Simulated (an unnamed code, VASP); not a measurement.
# Two plane-wave programs on FeAs7O12

The input INCAR:

```
SYSTEM = FeAs7O12
  PREC = Accurate
  ENCUT = 520
  EDIFF = 1E-8
  ISMEAR = -1
  SIGMA = 0.01
  LREAL = Auto
  LASPH = .True.
  NELM = 150
  ALGO = Normal
  ISIF = 2
  LWAVE = .False.
  LCHARG = .False.
  ISPIN = 2
  MAGMOM = 5 0 0 0 0 0 0 0 0 0 0 0 0 0 0 0 0 0 0 0
  LORBIT = 11
  LMAXMIX = 4
  GGA = PE
  LEFG = .True.
  NBANDS = 78
```

Contents of KPOINTS:

```
Automatic mesh
0
Gamma
  3 3 3
  0 0 0
```

The input POSCAR:

```
FeAs7O12
1.0
    0.0000000000      5.5736127519      5.5736127519
    5.5736127519      0.0000000000      5.5736127519
    5.5736127519      5.5736127519      0.0000000000
Fe As O
1 7 12
Direct
    0.3529114200      0.3529114200      0.3529114200
    0.3087342600      0.8970885800      0.8970885800
    0.8970885800      0.8970885800      0.3087342600
    0.8970885800      0.3087342600      0.8970885800
    0.3529114200      0.3529114200      0.9412657400
    0.3529114200      0.9412657400      0.3529114200
    0.9412657400      0.3529114200      0.3529114200
    0.8970885800      0.8970885800      0.8970885800
    0.4237480000      0.0762520000      0.4237480000
    0.1737480000      0.8262520000      0.1737480000
    0.4237480000      0.4237480000      0.0762520000
    0.0762520000      0.4237480000      0.4237480000
    0.4237480000      0.0762520000      0.0762520000
    0.0762520000      0.0762520000      0.4237480000
    0.8262520000      0.8262520000      0.1737480000
    0.1737480000      0.1737480000      0.8262520000
    0.0762520000      0.4237480000      0.0762520000
    0.8262520000      0.1737480000      0.1737480000
    0.1737480000      0.8262520000      0.8262520000
    0.8262520000      0.1737480000      0.8262520000
```

Input for the unnamed code:

```yaml
crystal:
  lattice:
    - [0.0, 5.5736127519, 5.5736127519]
    - [5.5736127519, 0.0, 5.5736127519]
    - [5.5736127519, 5.5736127519, 0.0]
  atoms:
    - { symbol: Fe, position: [0.35291142, 0.35291142, 0.35291142], spin: 5.0 }
    - { symbol: As, position: [0.30873426, 0.89708858, 0.89708858] }
    - { symbol: As, position: [0.89708858, 0.89708858, 0.30873426] }
    - { symbol: As, position: [0.89708858, 0.30873426, 0.89708858] }
    - { symbol: As, position: [0.35291142, 0.35291142, 0.94126574] }
    - { symbol: As, position: [0.35291142, 0.94126574, 0.35291142] }
    - { symbol: As, position: [0.94126574, 0.35291142, 0.35291142] }
    - { symbol: As, position: [0.89708858, 0.89708858, 0.89708858] }
    - { symbol: O, position: [0.423748, 0.076252, 0.423748] }
    - { symbol: O, position: [0.173748, 0.826252, 0.173748] }
    - { symbol: O, position: [0.423748, 0.423748, 0.076252] }
    - { symbol: O, position: [0.076252, 0.423748, 0.423748] }
    - { symbol: O, position: [0.423748, 0.076252, 0.076252] }
    - { symbol: O, position: [0.076252, 0.076252, 0.423748] }
    - { symbol: O, position: [0.826252, 0.826252, 0.173748] }
    - { symbol: O, position: [0.173748, 0.173748, 0.826252] }
    - { symbol: O, position: [0.076252, 0.423748, 0.076252] }
    - { symbol: O, position: [0.826252, 0.173748, 0.173748] }
    - { symbol: O, position: [0.173748, 0.826252, 0.826252] }
    - { symbol: O, position: [0.826252, 0.173748, 0.826252] }
magnetization:
  spin_polarized: true
kpoints:
  mp_grid: { grid: [3, 3, 3] }
scf:
  occupations: { method: fermi_dirac, width: 0.01 }
hamiltonian:
  xc: pbe
  pseudopotentials: { kind: paw }
output:
  forces: true
  stress: true
  populations: true
  efg:
    quadrupole_moments_barn: { Fe: 0.16, As: 0.311, O: -0.02558 }
    contact_densities: true
```

Alike in both runs: task electric field gradients; functional PBE; k mesh 3 × 3 × 3; occupations fermi-dirac, width 0.01 eV; collinear spin.

|  | VASP | unnamed code |
| --- | --- | --- |
| version | VASP 6.6.1 | unnamed code |
| potentials or method | VASP PAW PBE potentials, release 64 (Fe, As, O) | plane-wave PAW, scalar-relativistic |
| plane-wave cutoff (eV) | 520 | 420 |
| valence electrons in the cell | 115 | 193 |

```tsv
	VASP	unnamed code	unnamed code less VASP
gap on the k mesh at the Fermi level (eV)	0.62	0.67	+0.051
pressure (GPa)	4.8	3.8	-0.99
traceless stress, the component that is largest in VASP (GPa)	-0.84	-0.84	+0.006
rms of the force components (eV/Å)	0.455	0.381	-0.0746
net moment per atom (μB)	0.25	0.25	0.000
size of the moment on the site where the two differ most (μB)	3.72	3.30	-0.419
size of Vzz on the site where it differs most (V/Å²)	257.9	270.8	+12.94
```

Site moments also hang on the region over which each program counts them. Atom by atom the forces differ by 0.125 eV/Å (rms over components). VASP's potentials hold 115 valence electrons a cell and the unnamed code's 193, so a difference there can come from the potentials and not from the codes. The unnamed code's warnings: given moment on shells.

How long it took:

- unnamed code: 74 s of wall time on 1 thread (processor not recorded), started by `dft run input.yaml --threads 1 --pin off --max-ram 3072MiB --backend cpu --events-out ev --progress --plain --runs-dir out`.

Each time is that of a single run on a host shared with other jobs, which can slow it. A run may also have computed things that aren't shown. The unnamed code was a development build. These times show the scale of the cost.
